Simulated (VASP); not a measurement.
# Ba (Pm-3m) in VASP: further runs

Ba is run at these levels: PBE; tasks: single point.

Program: VASP 6.6.1. These are calculated values, not measurements. Logs are shortened: lines on timing, memory, paths and dates and some standing lists are left out, and cuts for length are marked.

### 1 The cell of the first run

It takes space group Pm-3m (No. 221, cubic). The conventional cell has a = 3.641 Å, b = 3.641 Å, c = 3.641 Å, α = 90.00°, β = 90.00°, γ = 90.00°. Ba (site symmetry m-3m) has 6 Ba at 3.64 Å within 4.8 Å.

This isn't the form of Ba at room conditions, which is bcc.

### 2 Single point, PBE (48.25 Å³/atom)

The input, INCAR:

```
ALGO = Normal
EDIFF = 1E-6
ENCUT = 500
GGA = PE
GGA_COMPAT = F
ISIF = 2
ISMEAR = -1
LASPH = T
LCHARG = F
LREAL = F
LWAVE = F
NBANDS = 11
NELM = 120
PREC = Accurate
SIGMA = 0.08
```

The input, KPOINTS:

```
k-points
0
Gamma
  9 9 9
```

The input, POSCAR:

```
Ba
1.0
    3.6405589740      0.0000000000      0.0000000000
    0.0000000000      3.6405589740      0.0000000000
    0.0000000000      0.0000000000      3.6405589740
Ba
1
Direct
    0.0000000000      0.0000000000      0.0000000000
```

Potentials or basis: VASP PAW PBE potentials, release 64 (Ba_sv).

On the command line:

```sh
> cat potpaw_PBE.64/Ba_sv/POTCAR > POTCAR
> mpirun -np 1 vasp_std > vasp.out
```

OUTCAR:

```text
EDIFF = 1E-6
   ENCUT = 500
   GGA = PE
   ISIF = 2
   ISMEAR = -1
   LASPH = T
   LREAL = F
   NELM = 120
   PREC = Accurate

 ion  position               nearest neighbor table
   1  0.000  0.000  0.000-

  LATTYP: Found a simple cubic cell.
 ALAT       =     3.6405589740

  Lattice vectors:

 A1 = (   3.6405589740,   0.0000000000,   0.0000000000)
 A2 = (   0.0000000000,   3.6405589740,   0.0000000000)
 A3 = (   0.0000000000,   0.0000000000,   3.6405589740)

Analysis of symmetry for initial positions (statically):
=====================================================================
 Subroutine PRICEL returns:
 Original cell was already a primitive cell.

 Routine SETGRP: Setting up the symmetry group for a
 simple cubic supercell.

 Subroutine GETGRP returns: Found 48 space group operations
 (whereof 48 operations were pure point group operations)
 out of a pool of 48 trial point group operations.

The static configuration has the point symmetry O_h .

Analysis of symmetry for dynamics (positions and initial velocities):
=====================================================================
 Subroutine PRICEL returns:
 Original cell was already a primitive cell.

 Routine SETGRP: Setting up the symmetry group for a
 simple cubic supercell.

 Subroutine GETGRP returns: Found 48 space group operations
 (whereof 48 operations were pure point group operations)
 out of a pool of 48 trial point group operations.

The dynamic configuration has the point symmetry O_h .

 Subroutine INISYM returns: Found 48 space group operations
 (whereof 48 operations are pure point group operations),
 and found     1 'primitive' translations

----------------------------------------------------------------------------------------

                                     Primitive cell

  volume of cell :      48.2508

  direct lattice vectors                    reciprocal lattice vectors
     3.640558974  0.000000000  0.000000000     0.274683093  0.000000000  0.000000000
     0.000000000  3.640558974  0.000000000     0.000000000  0.274683093  0.000000000
     0.000000000  0.000000000  3.640558974     0.000000000  0.000000000  0.274683093

  length of vectors
     3.640558974  3.640558974  3.640558974     0.274683093  0.274683093  0.274683093

  position of ions in fractional coordinates (direct lattice)
     0.000000000  0.000000000  0.000000000

  ion indices of the primitive-cell ions
   primitive index   ion index
                 1           1

----------------------------------------------------------------------------------------

 KPOINTS: k-points

Automatic generation of k-mesh.
 Grid dimensions read from file:
 generate k-points for:    9    9    9

 Generating k-lattice:

  Cartesian coordinates                     Fractional coordinates (reciprocal lattice)
     0.030520344  0.000000000  0.000000000     0.111111111  0.000000000  0.000000000
     0.000000000  0.030520344  0.000000000     0.000000000  0.111111111  0.000000000
     0.000000000  0.000000000  0.030520344     0.000000000  0.000000000  0.111111111

  Length of vectors
     0.030520344  0.030520344  0.030520344

  Shift w.r.t. Gamma in fractional coordinates (k-lattice)
     0.000000000  0.000000000  0.000000000

 Subroutine IBZKPT returns following result:
 ===========================================

 Found     35 irreducible k-points:

 Following reciprocal coordinates:
            Coordinates               Weight
  0.000000  0.000000  0.000000      1.000000
  0.111111  0.000000  0.000000      6.000000
  0.222222  0.000000  0.000000      6.000000
  0.333333  0.000000  0.000000      6.000000
  0.444444  0.000000  0.000000      6.000000
  0.111111  0.111111  0.000000     12.000000
[... 16 lines left out ...]
  0.333333  0.333333  0.111111     24.000000
  0.444444  0.333333  0.111111     48.000000
 [... further k-points ...]
   k-points           NKPTS =     35   k-points in BZ     NKDIM =     35   number of bands    NBANDS=     11
   number of dos      NEDOS =    301   number of ions     NIONS =      1
   total plane-waves  NPLWV =  21952
   dimension x,y,z NGX =    28 NGY =   28 NGZ =   28
   dimension x,y,z NGXF=    56 NGYF=   56 NGZF=   56
   ions per type =               1
   NGX,Y,Z   is equivalent  to a cutoff of  12.79, 12.79, 12.79 a.u.
   NGXF,Y,Z  is equivalent  to a cutoff of  25.57, 25.57, 25.57 a.u.
 SYSTEM =  unknown system
   PREC   = accura    normal or accurate (medium, high low for compatibility)
   ISTART =      0    job   : 0-new  1-cont  2-samecut
   ICHARG =      2    charge: 1-file 2-atom 10-const
   ISPIN  =      1    spin polarized calculation?
   LNONCOLLINEAR =      F non collinear calculations
   LSORBIT =      F    spin-orbit coupling
   LASPH  =      T    aspherical Exc in radial PAW
   ENCUT  =  500.0 eV  36.75 Ry    6.06 a.u.   6.64  6.64  6.64*2*pi/ulx,y,z
   NELM   =    120;   NELMIN=  2; NELMDL= -5     # of ELM steps
   EDIFF  = 0.1E-05   stopping-criterion for ELM
   LREAL  =      F    real-space projection
   EDIFFG = 0.1E-04   stopping-criterion for IOM
   NSW    =      0    number of steps for IOM
   IBRION =     -1    ionic relax: 0-MD 1-quasi-New 2-CG
   NFREE  =      0    steps in history (QN), initial steepest desc. (CG)
   ISIF   =      2    stress and relaxation
   ISYM   =      2    0-nonsym 1-usesym 2-fastsym
   POTIM  = 0.5000    time-step for ionic-motion
   TEBEG  =    0.0;   TEEND  =   0.0 temperature during run
   PSTRESS=    0.0 pullay stress
   NELECT =      10.0000    total number of electrons
   NUPDOWN=      -1.0000    fix difference up-down
   EMIN   =  10.00;   EMAX   =-10.00  energy-range for DOS
   EFERMI =   0.00;   METHOD = LEGACY
   ISMEAR =    -1;   SIGMA  =   0.08  broadening in eV -4-tet -1-fermi 0-gaus
   EFERMI_NEDOS =   21; number of points for ismear=-14 and -15
   IALGO  =     38    algorithm
   IMIX   =      4    mixing-type and parameters
     AMIX     =   0.40;   BMIX     =  1.00
     AMIX_MAG =   1.60;   BMIX_MAG =  1.00
  volume/ion in A,a.u.               =      48.25       325.61
  Fermi-wavevector in a.u.,A,eV,Ry     =   0.968813  1.830792 12.770418  0.938599
  Thomas-Fermi vector in A             =   2.098814
   LORBIT       =      0    0 simple, 1 ext, 2 COOP (PROOUT), +10 PAW based schemes
   GGA     = PE    functional components
   LHFCALC =     F    Hartree Fock is set to
   AEXX    =    0.0000 exact exchange contribution
   IVDW    =     0    specifies the selected vdW correction
   LEPSILON=     F    determine dielectric tensor
   LRPA    =     F    only Hartree local field effects (RPA)
 non-spin polarized calculation
  energy-cutoff  :      500.00
  volume of cell :       48.25
 maximum number of plane-waves:      1243
 NGX is ok and might be reduce to    28

 number of electron      10.0000002 magnetization

 Free energy of the ion-electron system (eV)
  ---------------------------------------------------
  ext. energy  EPLUGINS =         0.00000000
  ---------------------------------------------------
  free energy    TOTEN  =        -1.49089929 eV

  energy without entropy =       -1.46931421  energy(sigma->0) =       -1.48010675

 E-fermi :   2.5467     XC(G=0):  -8.3012

 val. band max:        2.4859382855   @ k =   0.1111   0.0000   0.0000
 cond. band min:       2.5536092568   @ k =   0.4444   0.1111   0.1111
 fundamental gap:      0.0676709712
 Fermi energy:         2.5467283826

 k-point     1 :       0.0000    0.0000    0.0000
  band No.  band energies     occupation
      1     -26.4005      2.00000
      2     -10.9184      2.00000
      3     -10.9184      2.00000
      4     -10.9184      2.00000
      5       0.0063      2.00000
      6       2.4130      1.68351
      7       2.4130      1.68351
      8       8.7174      0.00000
      9       8.7174      0.00000
     10       8.7174      0.00000
     11      11.6930      0.00000

 k-point     2 :       0.1111    0.0000    0.0000
  band No.  band energies     occupation
      1     -26.3838      2.00000
      2     -11.1023      2.00000
      3     -10.9027      2.00000
      4     -10.9027      2.00000
      5       0.2453      2.00000
      6       2.4859      1.36265
      7       2.7172      0.21232
      8       8.0698      0.00000
      9       8.0698      0.00000
     10       8.7583      0.00000
     11      10.8075      0.00000

 k-point     3 :       0.2222    0.0000    0.0000
  band No.  band energies     occupation
      1     -26.3410      2.00000
      2     -11.5338      2.00000
      3     -10.8627      2.00000
      4     -10.8627      2.00000
      5       0.8067      2.00000
      6       2.6839      0.30512
      7       3.5098      0.00001
      8       7.0092      0.00000
      9       7.0092      0.00000
     10       8.8653      0.00000
     11       9.6360      0.00000

 k-point     4 :       0.3333    0.0000    0.0000
  band No.  band energies     occupation
      1     -26.2914      2.00000
      2     -11.9777      2.00000
      3     -10.8163      2.00000
      4     -10.8163      2.00000
      5       1.4719      2.00000
      6       2.9380      0.01491
      7       4.1462      0.00000
      8       6.1663      0.00000
      9       6.1663      0.00000
     10       8.9938      0.00000
     11       9.5039      0.00000
[... 239 lines left out ...]
 k-point    22 :       0.4444    0.2222    0.1111
  band No.  band energies     occupation
      1     -26.1850      2.00000
      2     -12.1353      2.00000
      3     -11.3422      2.00000
      4     -10.8994      2.00000
      5       2.4010      1.72159
      6       3.3165      0.00013
      7       4.5650      0.00000
      8       4.7909      0.00000
      9       7.0532      0.00000
     10       7.5459      0.00000
     11      11.0757      0.00000

 k-point    23 :       0.3333    0.3333    0.1111
  band No.  band energies     occupation
      1     -26.1692      2.00000
      2     -11.8225      2.00000
      3     -11.7873      2.00000
      4     -10.8842      2.00000
      5       1.9801      1.99832
      6       3.4349      0.00003
      7       5.2401      0.00000
      8       5.3285      0.00000
      9       6.8471      0.00000
     10       6.9522      0.00000
     11      10.9766      0.00000

 k-point    24 :       0.4444    0.3333    0.1111
  band No.  band energies     occupation
      1     -26.1373      2.00000
      2     -12.0623      2.00000
      3     -11.7590      2.00000
      4     -10.8526      2.00000
      5       1.6976      1.99995
      6       3.6649      0.00000
      7       4.9347      0.00000
      8       5.4185      0.00000
      9       7.0476      0.00000
     10       8.0007      0.00000
     11      10.9015      0.00000

 [... further k-points ...]
[... 5 lines left out ...]
  --------------------------------------------------------------------------------------
  -------------------------------------------------------------------------------------
  Total        0.9329015      0.9329015      0.9329015      0.0000000      0.0000000      0.0000000
  in kB       30.9771989     30.9771989     30.9771989      0.0000000      0.0000000      0.0000000
  external PRESSURE =      30.9771989 kB  Pullay stress =       0.0000000 kB

 VOLUME and BASIS-vectors are now :
 -----------------------------------------------------------------------------
  energy-cutoff  :      500.00
  volume of cell :       48.25
      direct lattice vectors                 reciprocal lattice vectors
     3.640558974  0.000000000  0.000000000     0.274683093  0.000000000  0.000000000
     0.000000000  3.640558974  0.000000000     0.000000000  0.274683093  0.000000000
     0.000000000  0.000000000  3.640558974     0.000000000  0.000000000  0.274683093

 POSITION                                       TOTAL-FORCE (eV/Angst)
 -----------------------------------------------------------------------------------
      0.00000      0.00000      0.00000         0.000000      0.000000      0.000000
 -----------------------------------------------------------------------------------
    total drift:                                0.000000      0.000000      0.000000

  FREE ENERGIE OF THE ION-ELECTRON SYSTEM (eV)
  ---------------------------------------------------
  free  energy   TOTEN  =        -1.4908992901 eV

  energy  without entropy=       -1.4693142082  energy(sigma->0) =       -1.48010675
```

It took 9.4 s on 1 thread of AMD EPYC 7R13 (Zen 3), shared host; peak memory 0.13 GiB.

Results:

| Quantity | Value |
| --- | --- |
| Free energy | -1.4909 eV |
| Pressure | 3.1 GPa |
| Band gap on the k mesh | zero (bands 5 and 6 overlap by 0.18 eV) |

Caveat: the cell stands under pressure; spin-orbit coupling is left out, which moves the levels of the heavy elements.

(Part 1 of 2 ends here.)

The gap in the log of VASP goes by the Fermi energy; the results here count the filled bands.